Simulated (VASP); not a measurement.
# CaB26P27 (a cell with a defect) in VASP: electric field gradients with PBE

Aim: the electric field gradients of CaB26P27 (a cell with a defect) with PBE.

Everything below comes from runs of VASP 6.6.1. Logs are shortened: lines on timing, memory, paths and dates and some standing lists are left out, and cuts for length are marked.

### Step 1. The cell of the first run

The cell holds a defect, 54 atoms: a = 9.627 Å, b = 9.627 Å, c = 9.627 Å, α = 60.00°, β = 60.00°, γ = 60.00°.

### Step 2. Electric field gradients, PBE, collinear spin

File INCAR:

```
SYSTEM = CaB26P27
  PREC = Accurate
  ENCUT = 520
  EDIFF = 1E-8
  ISMEAR = -1
  SIGMA = 0.01
  LREAL = Auto
  LASPH = .TRUE.
  NELM = 150
  ALGO = Normal
  ISIF = 2
  LWAVE = .FALSE.
  LCHARG = .FALSE.
  ISPIN = 2
  MAGMOM = 1 0 0 0 0 0 0 0 0 0 0 0 0 0 0 0 0 0 0 0 0 0 0 0 0 0 0 0 0 0 0 0 0 0 0 0 0 0 0 0 0 0 0 0 0 0 0 0 0 0 0 0 0 0
  LORBIT = 11
  GGA = PE
  LEFG = .TRUE.
  NBANDS = 148
  LUSENCCL = .FALSE.
```

File KPOINTS:

```
Automatic mesh
0
G
  3 3 3
  0 0 0
```

File POSCAR:

```
CaB26P27
1.0
    0.0000000000      6.8070000000      6.8070000000
    6.8070000000      0.0000000000      6.8070000000
    6.8070000000      6.8070000000      0.0000000000
Ca B P
1 26 27
Direct
    0.0000000000      0.0000000000      0.0000000000
    0.0000000000      0.0000000000      0.3333333333
    0.0000000000      0.0000000000      0.6666666667
    0.0000000000      0.3333333333      0.0000000000
    0.0000000000      0.3333333333      0.3333333333
    0.0000000000      0.3333333333      0.6666666667
    0.0000000000      0.6666666667      0.0000000000
    0.0000000000      0.6666666667      0.3333333333
    0.0000000000      0.6666666667      0.6666666667
    0.3333333333      0.0000000000      0.0000000000
    0.3333333333      0.0000000000      0.3333333333
    0.3333333333      0.0000000000      0.6666666667
    0.3333333333      0.3333333333      0.0000000000
    0.3333333333      0.3333333333      0.3333333333
    0.3333333333      0.3333333333      0.6666666667
    0.3333333333      0.6666666667      0.0000000000
    0.3333333333      0.6666666667      0.3333333333
    0.3333333333      0.6666666667      0.6666666667
    0.6666666667      0.0000000000      0.0000000000
    0.6666666667      0.0000000000      0.3333333333
    0.6666666667      0.0000000000      0.6666666667
    0.6666666667      0.3333333333      0.0000000000
    0.6666666667      0.3333333333      0.3333333333
    0.6666666667      0.3333333333      0.6666666667
    0.6666666667      0.6666666667      0.0000000000
    0.6666666667      0.6666666667      0.3333333333
    0.6666666667      0.6666666667      0.6666666667
    0.0833333333      0.0833333333      0.0833333333
    0.0833333333      0.0833333333      0.4166666667
    0.0833333333      0.0833333333      0.7500000000
    0.0833333333      0.4166666667      0.0833333333
    0.0833333333      0.4166666667      0.4166666667
    0.0833333333      0.4166666667      0.7500000000
    0.0833333333      0.7500000000      0.0833333333
    0.0833333333      0.7500000000      0.4166666667
    0.0833333333      0.7500000000      0.7500000000
    0.4166666667      0.0833333333      0.0833333333
    0.4166666667      0.0833333333      0.4166666667
    0.4166666667      0.0833333333      0.7500000000
    0.4166666667      0.4166666667      0.0833333333
    0.4166666667      0.4166666667      0.4166666667
    0.4166666667      0.4166666667      0.7500000000
    0.4166666667      0.7500000000      0.0833333333
    0.4166666667      0.7500000000      0.4166666667
    0.4166666667      0.7500000000      0.7500000000
    0.7500000000      0.0833333333      0.0833333333
    0.7500000000      0.0833333333      0.4166666667
    0.7500000000      0.0833333333      0.7500000000
    0.7500000000      0.4166666667      0.0833333333
    0.7500000000      0.4166666667      0.4166666667
    0.7500000000      0.4166666667      0.7500000000
    0.7500000000      0.7500000000      0.0833333333
    0.7500000000      0.7500000000      0.4166666667
    0.7500000000      0.7500000000      0.7500000000
```

Potentials or basis: VASP PAW PBE potentials, release 64 (Ca_sv, B, P).

Run with:

```bash
cat potpaw_PBE.64/Ca_sv/POTCAR potpaw_PBE.64/B/POTCAR potpaw_PBE.64/P/POTCAR > POTCAR
mpirun -np 1 vasp_std > vasp.out
```

OUTCAR:

```text
SYSTEM = CaB26P27
   PREC = Accurate
   ENCUT = 520
   EDIFF = 1E-8
   ISMEAR = -1
   LREAL = Auto
   LASPH = .TRUE.
   NELM = 150
   ISIF = 2
   ISPIN = 2
   LORBIT = 11
   GGA = PE

 ion  position               nearest neighbor table
   1  0.000  0.000  0.000-  28 1.97  30 1.97  34 1.97  46 1.97
   2  0.000  0.000  0.333-  28 1.97  29 1.97  35 1.97  47 1.97
   3  0.000  0.000  0.667-  30 1.97  29 1.97  36 1.97  48 1.97
   4  0.000  0.333  0.000-  28 1.97  31 1.97  33 1.97  49 1.97
   5  0.000  0.333  0.333-  50 1.97  31 1.97  29 1.97  32 1.97
   6  0.000  0.333  0.667-  30 1.97  32 1.97  33 1.97  51 1.97
[... 46 lines left out ...]
  53  0.750  0.750  0.417-   8 1.97  20 1.97  26 1.97  27 1.97
  54  0.750  0.750  0.750-  27 1.97  21 1.97  25 1.97   9 1.97

  LATTYP: Found a face centered cubic cell.
 ALAT       =    13.6140000000

  Lattice vectors:

 A1 = (   0.0000000000,   6.8070000000,   6.8070000000)
 A2 = (   6.8070000000,   0.0000000000,   6.8070000000)
 A3 = (   6.8070000000,   6.8070000000,   0.0000000000)

Analysis of symmetry for initial positions (statically):
=====================================================================
 Subroutine PRICEL returns:
 Original cell was already a primitive cell.

 Routine SETGRP: Setting up the symmetry group for a
 face centered cubic supercell.

 Subroutine GETGRP returns: Found 24 space group operations
 (whereof 24 operations were pure point group operations)
 out of a pool of 48 trial point group operations.

The static configuration has the point symmetry T_d .

Analysis of symmetry for dynamics (positions and initial velocities):
=====================================================================
 Subroutine PRICEL returns:
 Original cell was already a primitive cell.

 Routine SETGRP: Setting up the symmetry group for a
 face centered cubic supercell.

 Subroutine GETGRP returns: Found 24 space group operations
 (whereof 24 operations were pure point group operations)
 out of a pool of 48 trial point group operations.

The dynamic configuration has the point symmetry T_d .

Analysis of structural, dynamic, and magnetic symmetry:
=====================================================================
 Subroutine PRICEL returns:
 Original cell was already a primitive cell.

 Routine SETGRP: Setting up the symmetry group for a
 face centered cubic supercell.

 Subroutine GETGRP returns: Found 24 space group operations
 (whereof 24 operations were pure point group operations)
 out of a pool of 48 trial point group operations.

The overall configuration has the point symmetry T_d .

 Subroutine INISYM returns: Found 24 space group operations
 (whereof 24 operations are pure point group operations),
 and found     1 'primitive' translations

----------------------------------------------------------------------------------------

                                     Primitive cell

  volume of cell :     630.8081

  direct lattice vectors                    reciprocal lattice vectors
     0.000000000  6.807000000  6.807000000    -0.073453798  0.073453798  0.073453798
     6.807000000  0.000000000  6.807000000     0.073453798 -0.073453798  0.073453798
     6.807000000  6.807000000  0.000000000     0.073453798  0.073453798 -0.073453798

  length of vectors
     9.626551719  9.626551719  9.626551719     0.127225709  0.127225709  0.127225709

  position of ions in fractional coordinates (direct lattice)
     0.000000000  0.000000000  0.000000000
     0.000000000  0.000000000  0.333333333
     0.000000000  0.000000000  0.666666667
     0.000000000  0.333333333  0.000000000
     0.000000000  0.333333333  0.333333333
     0.000000000  0.333333333  0.666666667
[... 46 lines left out ...]
     0.750000000  0.750000000  0.416666667
     0.750000000  0.750000000  0.750000000

  ion indices of the primitive-cell ions
   primitive index   ion index
[... 153 lines left out ...]

 val. band max:        7.5942042396   @ k =  -0.3333   0.3333   0.0000
 cond. band min:       7.6478126692   @ k =   0.3333   0.3333   0.0000
 fundamental gap:      0.0536084296
 Fermi energy:         7.6044459124

 spin component 1

 k-point     1 :       0.0000    0.0000    0.0000
  band No.  band energies     occupation
      1     -31.2625      1.00000
      2     -13.4946      1.00000
      3     -13.4946      1.00000
      4     -13.4946      1.00000
      5      -7.8822      1.00000
      6      -6.0455      1.00000
[... 493 lines left out ...]
    122      10.6561      0.00000
    123      10.7232      0.00000
 Fermi energy:         7.6044459124

 spin component 2

 k-point     1 :       0.0000    0.0000    0.0000
  band No.  band energies     occupation
      1     -31.0671      1.00000
      2     -13.2836      1.00000
      3     -13.2836      1.00000
      4     -13.2836      1.00000
      5      -7.8697      1.00000
      6      -6.0317      1.00000
[... 493 lines left out ...]
    122      10.6899      0.00000
    123      10.7423      0.00000
 [bands above 123 left out]

------------------------ aborting loop because EDIFF is reached ----------------------------------------

  FORCE on cell =-STRESS in cart. coord.  units (eV):
  Direction    XX          YY          ZZ          XY          YZ          ZX
  --------------------------------------------------------------------------------------
  -------------------------------------------------------------------------------------
  Total       38.5806822     38.5806822     38.5806822     -0.0000000      0.0000000      0.0000000
  in kB       97.9903339     97.9903339     97.9903339     -0.0000000      0.0000000      0.0000000
  external PRESSURE =      97.9903339 kB  Pullay stress =       0.0000000 kB

 VOLUME and BASIS-vectors are now :
 -----------------------------------------------------------------------------
  energy-cutoff  :      520.00
  volume of cell :      630.81
      direct lattice vectors                 reciprocal lattice vectors
     0.000000000  6.807000000  6.807000000    -0.073453798  0.073453798  0.073453798
     6.807000000  0.000000000  6.807000000     0.073453798 -0.073453798  0.073453798
     6.807000000  6.807000000  0.000000000     0.073453798  0.073453798 -0.073453798

 POSITION                                       TOTAL-FORCE (eV/Angst)
 -----------------------------------------------------------------------------------
      0.00000      0.00000      0.00000         0.000000      0.000000      0.000000
      2.26900      2.26900      0.00000         0.073439      0.073439     -0.097669
      4.53800      4.53800      0.00000        -0.073439     -0.073439     -0.097669
      2.26900      0.00000      2.26900         0.073439     -0.097669      0.073439
      4.53800      2.26900      2.26900         0.003281     -0.003281     -0.003281
      6.80700      4.53800      2.26900         0.097669     -0.073439      0.073439
[... 46 lines left out ...]
      7.94150      7.94150     10.21050         0.007556      0.007556     -0.040434
     10.21050     10.21050     10.21050         0.000000      0.000000      0.000000
 -----------------------------------------------------------------------------------
    total drift:                                0.000002      0.000002      0.000003

  FREE ENERGIE OF THE ION-ELECTRON SYSTEM (eV)
  ---------------------------------------------------
  free  energy   TOTEN  =      -327.0670228512 eV

  energy  without entropy=     -327.0641053615  energy(sigma->0) =     -327.06556411

 Electric field gradients (V/A^2)
---------------------------------------------------------------------
 ion       V_xx      V_yy      V_zz      V_xy      V_xz      V_yz
---------------------------------------------------------------------
   1      -0.000    -0.000    -0.000     0.001     0.001     0.001
   2       0.732     0.732    -1.464     2.422    -0.922    -0.922
   3       0.732     0.732    -1.464     2.422     0.922     0.922
   4       0.732    -1.464     0.732    -0.922     2.422    -0.922
   5      -0.000     0.000     0.000    -0.017    -0.017     0.017
   6      -1.464     0.732     0.732    -0.922     0.922    -2.422
[... 46 lines left out ...]
  53       0.755     0.755    -1.510    -1.439    -0.181    -0.181
  54      -0.000    -0.000     0.000    -0.000    -0.000    -0.000
---------------------------------------------------------------------

 Electric field gradients after diagonalization (V/A^2)
 (convention: |V_zz| > |V_xx| > |V_yy|)
----------------------------------------------------------------------
 ion       V_xx      V_yy      V_zz     asymmetry (V_yy - V_xx)/ V_zz
----------------------------------------------------------------------
   1      -0.001    -0.001     0.002       0.000
   2      -1.807    -1.690     3.497       0.033
   3      -1.807    -1.690     3.497       0.033
   4      -1.807    -1.690     3.497       0.033
   5      -0.017    -0.017     0.033       0.003
   6      -1.807    -1.690     3.497       0.033
[... 46 lines left out ...]
  53      -1.583    -0.611     2.194       0.443
  54       0.000     0.000    -0.000       0.000
----------------------------------------------------------------------

           NMR quadrupolar parameters

 Cq : quadrupolar parameter    Cq=e*Q*V_zz/h
 eta: asymmetry parameters     (V_yy - V_xx)/ V_zz
 Q  : nuclear electric quadrupole moment in mb (millibarn)
----------------------------------------------------------------------
 ion       Cq(MHz)       eta       Q (mb)
----------------------------------------------------------------------
   1       0.000       0.000       1.000
   2       0.008       0.033       1.000
   3       0.008       0.033       1.000
   4       0.008       0.033       1.000
   5       0.000       0.003       1.000
   6       0.008       0.033       1.000
[... 46 lines left out ...]
  53       0.005       0.443       1.000
  54      -0.000       0.000       1.000
----------------------------------------------------------------------

 total charge

# of ion       s       p       d       tot
------------------------------------------
    1        2.243   5.946   1.629   9.819
    2        0.670   1.257   0.000   1.927
    3        0.670   1.257   0.000   1.927
    4        0.670   1.257   0.000   1.927
    5        0.668   1.273   0.000   1.942
    6        0.670   1.257   0.000   1.927
[... 46 lines left out ...]
   53        0.994   1.575   0.000   2.569
   54        0.993   1.576   0.000   2.569
--------------------------------------------------
tot         46.744  81.648   1.629 130.022

 magnetization (x)

# of ion       s       p       d       tot
------------------------------------------
    1        0.004   0.044   0.219   0.267
    2        0.001   0.008   0.000   0.008
    3        0.001   0.008   0.000   0.008
    4        0.001   0.008   0.000   0.008
    5       -0.000   0.001   0.000   0.001
    6        0.001   0.008   0.000   0.008
[... 46 lines left out ...]
   53        0.000   0.001   0.000   0.001
   54       -0.000   0.001   0.000   0.001
--------------------------------------------------
tot          0.048   0.519   0.219   0.786
```

It took 5.4 min on 1 × NVIDIA H100 80GB with 1 thread of Intel Xeon Platinum 8481C at 2.70GHz (Sapphire Rapids), shared host; peak memory 1.9 GiB.

Results:

- Free energy: -327.0670 eV
- Pressure: 9.8 GPa
- Largest force: 12.524 eV/Å
- Band gap on the k mesh: zero (filled and empty bands overlap)
- Net moment: 1.00 μB per cell
- Site moments: Ca +0.27; B +0.01, +0.00, -0.00 (each value once); P +0.08, +0.01, +0.00 (each value once) μB
- Largest electric field gradient by atom: Ca +0.0; B +3.5, +0.0, -0.0, +0.1 (each value once); P -60.9, +11.4, +2.2, -0.5, +0.0 (each value once) V/Å²
- Valence electrons inside the program's atomic spheres: Ca 9.82; B 1.93, 1.94 (each value once); P 2.73, 2.56, 2.57 (each value once)

Forces on the atoms (eV/Å):
```
Ca   0.000  0.000  0.000
B    0.073  0.073 -0.098
B   -0.073 -0.073 -0.098
B    0.073 -0.098  0.073
B    0.003 -0.003 -0.003
B    0.098 -0.073  0.073
B   -0.073 -0.098 -0.073
B    0.098  0.073 -0.073
B   -0.011  0.011  0.011
B   -0.098  0.073  0.073
B   -0.003  0.003 -0.003
B   -0.073  0.098  0.073
B   -0.003 -0.003  0.003
B    0.003  0.003  0.003
B    0.000  0.000 -0.027
B   -0.073  0.073  0.098
B    0.000 -0.027  0.000
B    0.027  0.000  0.000
B   -0.098 -0.073 -0.073
B    0.073  0.098 -0.073
B    0.011 -0.011  0.011
B    0.073 -0.073  0.098
B   -0.027  0.000  0.000
B    0.000  0.027  0.000
B    0.011  0.011 -0.011
B    0.000  0.000  0.027
B   -0.011 -0.011 -0.011
P    7.231  7.231  7.231
P    0.000  0.000  0.029
P   -7.231 -7.231  7.231
P    0.000  0.029  0.000
P   -0.029  0.000  0.000
P    0.008 -0.008  0.040
P   -7.231  7.231 -7.231
P    0.008  0.040 -0.008
P   -0.040 -0.008 -0.008
P    0.029  0.000  0.000
P    0.000 -0.029  0.000
P   -0.008  0.008  0.040
P    0.000  0.000 -0.029
P    0.001  0.001  0.001
P   -0.001 -0.001  0.001
P   -0.008  0.040  0.008
P   -0.001  0.001 -0.001
P   -0.040  0.008  0.008
P    7.231 -7.231 -7.231
P    0.040  0.008 -0.008
P   -0.008 -0.040 -0.008
P    0.040 -0.008  0.008
P    0.001 -0.001 -0.001
P    0.008 -0.040  0.008
P   -0.008 -0.008 -0.040
P    0.008  0.008 -0.040
P    0.000  0.000  0.000
```

Electric field gradients, principal values (V/Å²):
| atom | least | middle | greatest (by size) |
| --- | --- | --- | --- |
| 1 Ca | -0.001 | -0.001 | 0.002 |
| 2 B | -1.690 | -1.807 | 3.497 |
| 3 B | -1.690 | -1.807 | 3.497 |
| 4 B | -1.690 | -1.807 | 3.497 |
| 5 B | -0.017 | -0.017 | 0.033 |
| 6 B | -1.690 | -1.807 | 3.497 |
| 7 B | -1.690 | -1.807 | 3.497 |
| 8 B | -1.690 | -1.807 | 3.497 |
| 9 B | 0.022 | 0.022 | -0.044 |
| 10 B | -1.690 | -1.807 | 3.497 |
| 11 B | -0.017 | -0.017 | 0.033 |
| 12 B | -1.690 | -1.807 | 3.497 |
| 13 B | -0.017 | -0.017 | 0.033 |
| 14 B | -0.017 | -0.017 | 0.033 |
| 15 B | -0.017 | -0.045 | 0.062 |
| 16 B | -1.690 | -1.807 | 3.497 |
| 17 B | -0.017 | -0.045 | 0.062 |
| 18 B | -0.017 | -0.045 | 0.062 |
| 19 B | -1.690 | -1.807 | 3.497 |
| 20 B | -1.690 | -1.807 | 3.497 |
| 21 B | 0.022 | 0.022 | -0.044 |
| 22 B | -1.690 | -1.807 | 3.497 |
| 23 B | -0.017 | -0.045 | 0.062 |
| 24 B | -0.017 | -0.045 | 0.062 |
| 25 B | 0.022 | 0.022 | -0.044 |
| 26 B | -0.017 | -0.045 | 0.062 |
| 27 B | 0.022 | 0.022 | -0.044 |
| 28 P | 30.451 | 30.451 | -60.903 |
| 29 P | -4.234 | -7.210 | 11.444 |
| 30 P | 30.451 | 30.451 | -60.902 |
| 31 P | -4.234 | -7.210 | 11.444 |
| 32 P | -4.234 | -7.210 | 11.444 |
| 33 P | -0.610 | -1.583 | 2.194 |
| 34 P | 30.451 | 30.451 | -60.902 |
| 35 P | -0.610 | -1.583 | 2.194 |
| 36 P | -0.611 | -1.583 | 2.194 |
| 37 P | -4.234 | -7.210 | 11.444 |
| 38 P | -4.234 | -7.210 | 11.444 |
| 39 P | -0.610 | -1.583 | 2.194 |
| 40 P | -4.234 | -7.210 | 11.444 |
| 41 P | 0.256 | 0.256 | -0.511 |
| 42 P | 0.255 | 0.256 | -0.511 |
| 43 P | -0.610 | -1.583 | 2.194 |
| 44 P | 0.255 | 0.256 | -0.511 |
| 45 P | -0.611 | -1.583 | 2.194 |
| 46 P | 30.451 | 30.451 | -60.902 |
| 47 P | -0.610 | -1.583 | 2.194 |
| 48 P | -0.611 | -1.583 | 2.194 |
| 49 P | -0.610 | -1.583 | 2.194 |
| 50 P | 0.255 | 0.256 | -0.511 |
| 51 P | -0.611 | -1.583 | 2.194 |
| 52 P | -0.611 | -1.583 | 2.194 |
| 53 P | -0.611 | -1.583 | 2.194 |
| 54 P | 0.000 | 0.000 | 0.000 |

Caveat: without QUAD_EFG the Cq values of the log hold for a quadrupole moment of 1 mb, not for the nuclei.

The gap in the log of VASP goes by the Fermi energy; the results here count the filled bands.